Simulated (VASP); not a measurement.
# Mg2Zn3O (P6/mmm) in VASP: notebook

Mg2Zn3O is run at these levels: PBE; tasks: single point.

Program: VASP 6.6.1. These are calculated values, not measurements. Logs are shortened: lines on timing, memory, paths and dates and some standing lists are left out, and cuts for length are marked.

## 1. The cell of the first run

The structure is hexagonal, space group P6/mmm (No. 191). The conventional cell has a = 4.934 Å, b = 4.934 Å, c = 5.348 Å, α = 90.00°, β = 90.00°, γ = 120.00°. Mg (site symmetry -6m2) has 3 Mg at 2.85 Å and 6 Zn at 3.03 Å within 3.8 Å. Zn (site symmetry mmm) has 4 Zn at 2.47 Å and 2 O at 2.47 Å and 4 Mg at 3.03 Å within 3.3 Å. Within 3.3 Å of O (site symmetry 6/mmm) lie 6 Zn at 2.47 Å.

## 2. Single point, PBE

File INCAR:

```
PREC = Accurate ; ENCUT = 600
EDIFF = 1E-6 ; ISMEAR = 0
SIGMA = 0.2 ; LREAL = False
LASPH = True ; NELM = 120
ALGO = Normal ; ISIF = 2
LWAVE = False ; LCHARG = True
GGA = PE ; LELF = True
LVHAR = True ; NBANDS = 32
GGA_COMPAT = False
```

File KPOINTS:

```
regular mesh
0
Gamma
  4 4 3
```

File POSCAR:

```
Mg2Zn3O
1.0
    4.9343760110      0.0000000031      0.0000000000
   -2.4671880082      4.2732949757      0.0000000000
    0.0000000000      0.0000000000      5.3482986615
Mg Zn O
2 3 1
Direct
    0.3333333333      0.6666666667      0.5000000000
    0.6666666667      0.3333333333      0.5000000000
    0.5000000000      0.0000000000      0.0000000000
    0.0000000000      0.5000000000      0.0000000000
    0.5000000000      0.5000000000      0.0000000000
    0.0000000000      0.0000000000      0.0000000000
```

Potentials or basis: VASP PAW PBE potentials, release 64 (Mg, Zn, O).

Started as:

```sh
> cat potpaw_PBE.64/Mg/POTCAR potpaw_PBE.64/Zn/POTCAR potpaw_PBE.64/O/POTCAR > POTCAR
> mpirun -np 1 vasp_std > vasp.out
```

OUTCAR:

```text
PREC = Accurate
   ENCUT = 600
   EDIFF = 1E-6
   ISMEAR = 0
   LREAL = False
   LASPH = True
   NELM = 120
   ISIF = 2
   GGA = PE

 ion  position               nearest neighbor table
   1  0.333  0.667  0.500-   2 2.85   2 2.85   2 2.85   3 3.03   3 3.03   4 3.03   4 3.03   5 3.03
                             5 3.03
   2  0.667  0.333  0.500-   1 2.85   1 2.85   1 2.85   3 3.03   3 3.03   4 3.03   4 3.03   5 3.03
                             5 3.03
   3  0.500  0.000  0.000-   4 2.47   4 2.47   5 2.47   5 2.47   6 2.47   6 2.47   2 3.03   2 3.03
                             1 3.03   1 3.03
   4  0.000  0.500  0.000-   3 2.47   3 2.47   6 2.47   6 2.47   5 2.47   5 2.47   2 3.03   2 3.03
                             1 3.03   1 3.03
   5  0.500  0.500  0.000-   6 2.47   6 2.47   3 2.47   3 2.47   4 2.47   4 2.47   2 3.03   2 3.03
                             1 3.03   1 3.03
   6  0.000  0.000  0.000-   5 2.47   5 2.47   4 2.47   4 2.47   3 2.47   3 2.47

  LATTYP: Found a hexagonal cell.
 ALAT       =     4.9343760110
 C/A-ratio  =     1.0838855105

  Lattice vectors:

 A1 = (   4.9343760110,   0.0000000031,   0.0000000000)
 A2 = (  -2.4671880082,   4.2732949757,   0.0000000000)
 A3 = (   0.0000000000,   0.0000000000,   5.3482986615)

Analysis of symmetry for initial positions (statically):
=====================================================================
 Subroutine PRICEL returns:
 Original cell was already a primitive cell.

 Routine SETGRP: Setting up the symmetry group for a
 hexagonal supercell.

 Subroutine GETGRP returns: Found 24 space group operations
 (whereof 24 operations were pure point group operations)
 out of a pool of 24 trial point group operations.

The static configuration has the point symmetry D_6h.

Analysis of symmetry for dynamics (positions and initial velocities):
=====================================================================
 Subroutine PRICEL returns:
 Original cell was already a primitive cell.

 Routine SETGRP: Setting up the symmetry group for a
 hexagonal supercell.

 Subroutine GETGRP returns: Found 24 space group operations
 (whereof 24 operations were pure point group operations)
 out of a pool of 24 trial point group operations.

The dynamic configuration has the point symmetry D_6h.

 Subroutine INISYM returns: Found 24 space group operations
 (whereof 24 operations are pure point group operations),
 and found     1 'primitive' translations

----------------------------------------------------------------------------------------

                                     Primitive cell

  volume of cell :     112.7745

  direct lattice vectors                    reciprocal lattice vectors
     4.934376011  0.000000003  0.000000000     0.202659870  0.117005731  0.000000000
    -2.467188008  4.273294976  0.000000000    -0.000000000  0.234011461  0.000000000
     0.000000000  0.000000000  5.348298662     0.000000000  0.000000000  0.186975347

  length of vectors
     4.934376011  4.934376011  5.348298662     0.234011461  0.234011461  0.186975347

  position of ions in fractional coordinates (direct lattice)
     0.333333333  0.666666667  0.500000000
     0.666666667  0.333333333  0.500000000
     0.500000000  0.000000000  0.000000000
     0.000000000  0.500000000  0.000000000
     0.500000000  0.500000000  0.000000000
     0.000000000  0.000000000  0.000000000

  ion indices of the primitive-cell ions
   primitive index   ion index
                 1           1
                 2           2
                 3           3
                 4           4
                 5           5
                 6           6

----------------------------------------------------------------------------------------

 KPOINTS: regular mesh

Automatic generation of k-mesh.
 Grid dimensions read from file:
 generate k-points for:    4    4    3

 Generating k-lattice:

  Cartesian coordinates                     Fractional coordinates (reciprocal lattice)
     0.050664967  0.029251433  0.000000000     0.250000000  0.000000000  0.000000000
    -0.000000000  0.058502865  0.000000000     0.000000000  0.250000000  0.000000000
     0.000000000  0.000000000  0.062325116     0.000000000  0.000000000  0.333333333

  Length of vectors
     0.058502865  0.058502865  0.062325116

  Shift w.r.t. Gamma in fractional coordinates (k-lattice)
     0.000000000  0.000000000  0.000000000

 Subroutine IBZKPT returns following result:
 ===========================================

 Found      8 irreducible k-points:

 Following reciprocal coordinates:
            Coordinates               Weight
  0.000000  0.000000  0.000000      1.000000
  0.250000  0.000000  0.000000      6.000000
  0.500000  0.000000  0.000000      3.000000
  0.250000  0.250000  0.000000      6.000000
  0.000000  0.000000  0.333333      2.000000
  0.250000  0.000000  0.333333     12.000000
  0.500000  0.000000  0.333333      6.000000
  0.250000  0.250000  0.333333     12.000000
[... 56 lines left out ...]

 number of electron      45.9999968 magnetization

 Free energy of the ion-electron system (eV)
  ---------------------------------------------------
  ext. energy  EPLUGINS =         0.00000000
  ---------------------------------------------------
  free energy    TOTEN  =       -10.77111658 eV

  energy without entropy =      -10.70867246  energy(sigma->0) =      -10.73989452

 E-fermi :   1.8048     XC(G=0):  -9.4026

 val. band max:        1.7383671154   @ k =   0.5000   0.0000   0.0000
 cond. band min:       1.8324077400   @ k =   0.2500   0.2500   0.3333
 fundamental gap:      0.0940406246
 Fermi energy:         1.8048383032

 k-point     1 :       0.0000    0.0000    0.0000
  band No.  band energies     occupation
      1     -15.0299      2.00000
      2      -7.1954      2.00000
      3      -6.2443      2.00000
      4      -6.2443      2.00000
      5      -6.2017      2.00000
      6      -5.8195      2.00000
[... 24 lines left out ...]
     31       7.1237      0.00000
     32       7.8741      0.00000

 k-point     2 :       0.2500    0.0000    0.0000
  band No.  band energies     occupation
      1     -14.9898      2.00000
      2      -6.9379      2.00000
      3      -6.2157      2.00000
      4      -6.1071      2.00000
      5      -6.0652      2.00000
      6      -5.7505      2.00000
[... 24 lines left out ...]
     31       7.1328      0.00000
     32       8.2701      0.00000

 k-point     3 :       0.5000    0.0000    0.0000
  band No.  band energies     occupation
      1     -14.9490      2.00000
      2      -6.6224      2.00000
      3      -6.0593      2.00000
      4      -5.9675      2.00000
      5      -5.7458      2.00000
      6      -5.6721      2.00000
[... 24 lines left out ...]
     31       8.3708      0.00000
     32       9.6315      0.00000

 k-point     4 :       0.2500    0.2500    0.0000
  band No.  band energies     occupation
      1     -14.9491      2.00000
      2      -6.5140      2.00000
      3      -6.1409      2.00000
      4      -5.9492      2.00000
      5      -5.8934      2.00000
      6      -5.7211      2.00000
[... 24 lines left out ...]
     31       8.7752      0.00000
     32       9.5201      0.00000

 k-point     5 :       0.0000    0.0000    0.3333
  band No.  band energies     occupation
      1     -15.0273      2.00000
      2      -7.1556      2.00000
      3      -6.2441      2.00000
      4      -6.2441      2.00000
      5      -6.2127      2.00000
      6      -5.6970      2.00000
[... 24 lines left out ...]
     31       7.5466      0.00000
     32       7.5466      0.00000

 k-point     6 :       0.2500    0.0000    0.3333
  band No.  band energies     occupation
      1     -14.9878      2.00000
      2      -6.9058      2.00000
      3      -6.2153      2.00000
      4      -6.1200      2.00000
      5      -6.0650      2.00000
      6      -5.6980      2.00000
[... 24 lines left out ...]
     31       8.4387      0.00000
     32       8.4472      0.00000

 k-point     7 :       0.5000    0.0000    0.3333
  band No.  band energies     occupation
      1     -14.9474      2.00000
      2      -6.6034      2.00000
      3      -6.0587      2.00000
      4      -5.9809      2.00000
      5      -5.7444      2.00000
      6      -5.6657      2.00000
[... 24 lines left out ...]
     31       9.7987      0.00000
     32      10.1012      0.00000

 k-point     8 :       0.2500    0.2500    0.3333
  band No.  band energies     occupation
      1     -14.9476      2.00000
      2      -6.4963      2.00000
      3      -6.1401      2.00000
      4      -5.9649      2.00000
      5      -5.8927      2.00000
      6      -5.7274      2.00000
[... 24 lines left out ...]
     31       7.8009      0.00000
     32       9.3792      0.00000

------------------------ aborting loop because EDIFF is reached ----------------------------------------

  FORCE on cell =-STRESS in cart. coord.  units (eV):
  Direction    XX          YY          ZZ          XY          YZ          ZX
  --------------------------------------------------------------------------------------
  -------------------------------------------------------------------------------------
  Total        0.3621265      0.3621265     -0.6289051     -0.0000000      0.0000000      0.0000000
  in kB        5.1447004      5.1447004     -8.9348018     -0.0000000      0.0000000      0.0000000
  external PRESSURE =       0.4515330 kB  Pullay stress =       0.0000000 kB

 VOLUME and BASIS-vectors are now :
 -----------------------------------------------------------------------------
  energy-cutoff  :      600.00
  volume of cell :      112.77
      direct lattice vectors                 reciprocal lattice vectors
     4.934376011  0.000000003  0.000000000     0.202659870  0.117005731  0.000000000
    -2.467188008  4.273294976  0.000000000    -0.000000000  0.234011461  0.000000000
     0.000000000  0.000000000  5.348298662     0.000000000  0.000000000  0.186975347

 POSITION                                       TOTAL-FORCE (eV/Angst)
 -----------------------------------------------------------------------------------
     -0.00000      2.84886      2.67415        -0.000000     -0.000000      0.000000
      2.46719      1.42443      2.67415         0.000000     -0.000000     -0.000000
      2.46719      0.00000      0.00000         0.000000      0.000000      0.000000
     -1.23359      2.13665      0.00000         0.000000      0.000000      0.000000
      1.23359      2.13665      0.00000         0.000000      0.000000      0.000000
      0.00000      0.00000      0.00000         0.000000      0.000000      0.000000
 -----------------------------------------------------------------------------------
    total drift:                               -0.000000      0.000000     -0.000000

  FREE ENERGIE OF THE ION-ELECTRON SYSTEM (eV)
  ---------------------------------------------------
  free  energy   TOTEN  =       -10.7711165782 eV

  energy  without entropy=      -10.7086724610  energy(sigma->0) =      -10.73989452
```

Wall time 30 s (1 thread of Intel Xeon 6975P-C (Granite Rapids), shared host); peak memory 0.27 GiB.

Results:

```
Free energy            : -10.7711 eV
Pressure               : 0.0 GPa
Band gap on the k mesh : zero (band 23 reaches 2.61 eV, above the bottom of band 24 at 1.83 eV)
```

Caveat: the k points lie up to 0.39 Å⁻¹ apart.

## 3. Single point, PBE

This run uses another cell than the first one, of 16.27 Å³/atom, 0.866 times its volume.

File INCAR:

```
SYSTEM = Mg2Zn3O
PREC = Accurate
ENCUT = 600
EDIFF = 1E-6
ISMEAR = 0
SIGMA = 0.2
LREAL = .FALSE.
LASPH = .TRUE.
NELM = 120
ALGO = Normal
ISIF = 2
LWAVE = .FALSE.
LCHARG = .FALSE.
GGA = PE
NBANDS = 32
GGA_COMPAT = .FALSE.
```

File KPOINTS:

```
Automatic mesh
0
G
  5 5 2
  0 0 0
```

File POSCAR:

```
Mg2Zn3O
1.0
    4.4172899641      0.0000000033      0.0000000000
   -2.2086449850      3.8254853231      0.0000000000
    0.0000000000      0.0000000000      5.7767696159
Mg Zn O
2 3 1
Direct
    0.3333333333      0.6666666667      0.5000000000
    0.6666666667      0.3333333333      0.5000000000
    0.3333333333      0.6666666667      0.0000000000
    0.6666666667      0.3333333333      0.0000000000
    0.0000000000      0.0000000000      0.0000000000
    0.0000000000      0.0000000000      0.5000000000
```

Potentials or basis: VASP PAW PBE potentials, release 64 (Mg, Zn, O).

Started as:

```sh
> cat potpaw_PBE.64/Mg/POTCAR potpaw_PBE.64/Zn/POTCAR potpaw_PBE.64/O/POTCAR > POTCAR
> mpirun -np 1 vasp_std > vasp.out
```

It took 22 s on 1 thread of Intel Xeon 6975P-C (Granite Rapids), shared host; peak memory 0.24 GiB.

The run converged. Its results:

```
Free energy            : -11.7029 eV
Pressure               : 0.1 GPa
Band gap on the k mesh : zero (band 23 reaches 5.03 eV, above the bottom of band 24 at 2.46 eV)
```

Stress tensor (GPa, compression positive):
```
 0.28  0.00  0.00
 0.00  0.28  0.00
 0.00  0.00 -0.22
```

Levels at points of the mesh, in eV from the Fermi level:
```
           k point  band 20  band 21  band 22  band 23  band 24  band 25  band 26  band 27
(0.00, 0.00, 0.00)    -3.33    -1.85    -0.36     1.61     1.61     2.46     2.84     2.84
(0.00, 0.00, 0.50)    -3.29    -2.00     2.34     2.37     2.37     2.64     2.64     2.83
```

Caveat: the k points lie up to 0.54 Å⁻¹ apart.

## 4. Single point, PBE

This run uses another cell than the first one, of 25.06 Å³/atom, 1.333 times its volume.

File INCAR:

```
SYSTEM = Mg2Zn3O
ALGO = Normal
EDIFF = 1E-6
ENCUT = 600
GGA = PE
GGA_COMPAT = .False.
ISIF = 2
ISMEAR = 0
LASPH = .True.
LCHARG = .True.
LELF = .True.
LREAL = .False.
LVHAR = .True.
LWAVE = .False.
NBANDS = 32
NELM = 120
PREC = Accurate
SIGMA = 0.2
```

File KPOINTS:

```
k-points
0
Gamma
  4 4 3
  0 0 0
```

File POSCAR:

```
Mg2Zn3O
1.0
    5.0967091518      0.0000000035      0.0000000000
   -2.5483545789      4.4138795995      0.0000000000
    0.0000000000      0.0000000000      6.6836802743
Mg Zn O
2 3 1
Direct
    0.0000000000      0.0000000000      0.7709512280
    0.0000000000      0.0000000000      0.2290487720
    0.5000000000      0.0000000000      0.0000000000
    0.0000000000      0.5000000000      0.0000000000
    0.5000000000      0.5000000000      0.0000000000
    0.0000000000      0.0000000000      0.5000000000
```

Started as:

```sh
> cat potpaw_PBE.64/Mg/POTCAR potpaw_PBE.64/Zn/POTCAR potpaw_PBE.64/O/POTCAR > POTCAR
> mpirun -np 1 vasp_std > vasp.out
```

It took 35 s on 1 thread of Intel Xeon 6975P-C (Granite Rapids), shared host; peak memory 0.31 GiB.

It converged, with:

```yaml
Free_energy: -13.5691 eV
Pressure: -0.1 GPa
Largest_force: 0.061 eV/Å
Band_gap_on_the_k_mesh: zero (band 23 reaches 0.07 eV, above the bottom of band 24 at -0.81 eV)
```

Forces in eV/Å, atoms in the order of the input:
```
Mg   0.000  0.000  0.061
Mg   0.000  0.000 -0.061
Zn   0.000  0.000  0.000
Zn   0.000  0.000  0.000
Zn   0.000  0.000  0.000
O    0.000  0.000  0.000
```

Stress tensor (GPa, compression positive):
```
-0.04  0.00  0.00
 0.00 -0.04  0.00
 0.00  0.00 -0.27
```

Levels at points of the mesh, in eV from the Fermi level:
```csv
k point,band 21,band 22,band 23,band 24,band 25,band 26
"(0.00, 0.00, 0.00)",-0.70,-0.54,0.10,0.10,1.21,1.21
"(0.50, 0.00, 0.00)",-1.35,-1.21,-0.74,0.42,1.42,3.85
```

## 5. Single point, PBE

This run uses another cell than the first one, of 17.84 Å³/atom, 0.949 times its volume.

File INCAR:

```
SYSTEM = Mg2Zn3O
PREC     = Accurate       ! precision mode
ENCUT    = 600            ! plane-wave cutoff, eV
EDIFF    = 1E-6           ! SCF threshold, eV
ISMEAR   = 0              ! smearing method
SIGMA    = 0.2            ! smearing width, eV
LREAL    = .False.        ! projectors in reciprocal space
LASPH    = .True.         ! aspherical terms in the spheres
NELM     = 120            ! most SCF steps
ALGO     = Normal         ! electronic algorithm
ISIF     = 2              ! what is computed and relaxed
LWAVE    = .False.        ! write WAVECAR
LCHARG   = .False.        ! write CHGCAR
GGA      = PE             ! functional
NBANDS   = 32             ! bands
GGA_COMPAT= .False.
```

File KPOINTS:

```
Automatic mesh
0
Gamma
  4 4 5
  0 0 0
```

File POSCAR:

```
Mg2Zn3O
1.0
    4.8844314142      0.0000000000      0.0000000000
   -2.4422157071      4.2300416877      0.0000000000
    0.0000000000      0.0000000000      5.1805514700
Mg Zn O
2 3 1
Direct
    0.3333333333      0.6666666667      0.0000000000
    0.6666666667      0.3333333333      0.0000000000
    0.5000000000      0.0000000000      0.5000000000
    0.0000000000      0.5000000000      0.5000000000
    0.5000000000      0.5000000000      0.5000000000
    0.0000000000      0.0000000000      0.0000000000
```

Started as:

```sh
> cat potpaw_PBE.64/Mg/POTCAR potpaw_PBE.64/Zn/POTCAR potpaw_PBE.64/O/POTCAR > POTCAR
> mpirun -np 1 vasp_std > vasp.out
```

Wall time 34 s (1 thread of Intel Xeon 6975P-C (Granite Rapids), shared host); peak memory 0.26 GiB.

The run converged. Its results:

* Free energy: -10.4175 eV
* Pressure: 0.1 GPa
* Band gap on the k mesh: zero (band 23 reaches 3.03 eV, above the bottom of band 24 at 1.83 eV)

Levels at points of the mesh, in eV from the Fermi level:
```csv
k point,band 19,band 20,band 21,band 22,band 23,band 24,band 25,band 26,band 27,band 28
"(0.00, 0.00, 0.00)",-2.32,-2.32,-1.92,-0.58,-0.14,0.31,0.31,1.94,1.94,4.71
"(0.50, 0.00, 0.00)",-2.84,-2.32,-1.58,-0.68,-0.19,-0.04,1.38,1.50,2.03,3.99
```

Caveat: the k points lie up to 0.37 Å⁻¹ apart.

## 6. Summary

| cell | k mesh | gap on the mesh (eV) | pressure (GPa) |
| --- | --- | --- | --- |
| a = 4.934, b = 4.934, c = 5.348 Å, angles 90.0, 90.0, 120.0°, 6 atoms | 4 × 4 × 3 | none | 0.0 |
| a = 4.417, b = 4.417, c = 5.777 Å, angles 90.0, 90.0, 120.0°, 6 atoms | 5 × 5 × 2 | none | 0.1 |
| a = 5.097, b = 5.097, c = 6.684 Å, angles 90.0, 90.0, 120.0°, 6 atoms | 4 × 4 × 3 | none | -0.1 |
| a = 4.884, b = 4.884, c = 5.181 Å, angles 90.0, 90.0, 120.0°, 6 atoms | 4 × 4 × 5 | none | 0.1 |

Alike in all rows: task single point; level PBE; potentials or basis VASP PAW PBE potentials, release 64 (Mg, Zn, O); no spin polarisation; cutoff (eV) 600; smearing gaussian 0.2 eV.

Caveats: some runs use coarse meshes.

Absolute energies hang on the potentials; compare differences alone.
